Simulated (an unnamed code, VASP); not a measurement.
# GaPtC4N4 in VASP and in the unnamed code

```
Ga Pt C N
1.0
     5.85837    0.00000    0.00000
     0.00000    5.85837    0.00000
     0.00000    0.00000    5.85837
Ga Pt C N
1 1 4 4
Direct
  0.00000 0.00000 0.00000
  0.50000 0.50000 0.50000
  0.18685 0.18685 0.18685
  0.18685 0.81315 0.81315
  0.81315 0.18685 0.81315
  0.81315 0.81315 0.18685
  0.30216 0.30216 0.30216
  0.30216 0.69784 0.69784
  0.69784 0.30216 0.69784
  0.69784 0.69784 0.30216
```

Alike in both runs: task single point; functional PBE; k mesh 4 × 4 × 4; occupations gaussian, width 0.1 eV; no spin polarisation.

|  | VASP | unnamed code |
| --- | --- | --- |
| version | VASP 6.6.1 | unnamed code |
| potentials or method | VASP PAW PBE potentials, release 64 (Ga_d, Pt, C, N) | scalar-relativistic, plane waves, PAW |
| plane-wave cutoff (eV) | 520 | 420 |
| valence electrons in the cell | 59 | 67 |

```csv
,VASP,unnamed code,unnamed code less VASP
gap on the k mesh at the Fermi level (eV),none,none,-
pressure (GPa),4.1,3.9,-0.21
rms of the force components (eV/Å),0.403,0.597,+0.1939
```

Atom by atom the forces differ by 0.196 eV/Å (rms over components). A gap of «none» marks a metal or a gap that the smearing closes. With one functional, cell and mesh, what is left measures potentials, basis and numerics. VASP's potentials hold 59 valence electrons a cell and the unnamed code's 67, so a difference there can come from the potentials and not from the codes.

Neither program's run includes spin-orbit coupling. Noted on VASP's run: the standard files for N, O and F lose accuracy on very short bonds.

Time and hardware:

|  | VASP | unnamed code |
| --- | --- | --- |
| wall time | not given | 7 s |
| run on | 1 core | 1 thread |
| processor | Intel Xeon Platinum 8488C (Sapphire Rapids) | Arm Neoverse V2 |
| launch command | `mpirun -np 1 vasp_std > vasp.out` | `dft run input.yaml --threads 1 --pin off --max-ram 2560MiB --backend cpu --events-out ev --progress --plain --runs-dir out` |

Each time is that of a single run on a shared host, so it is rough. A time includes anything else that the run computed. The unnamed code was a development build.
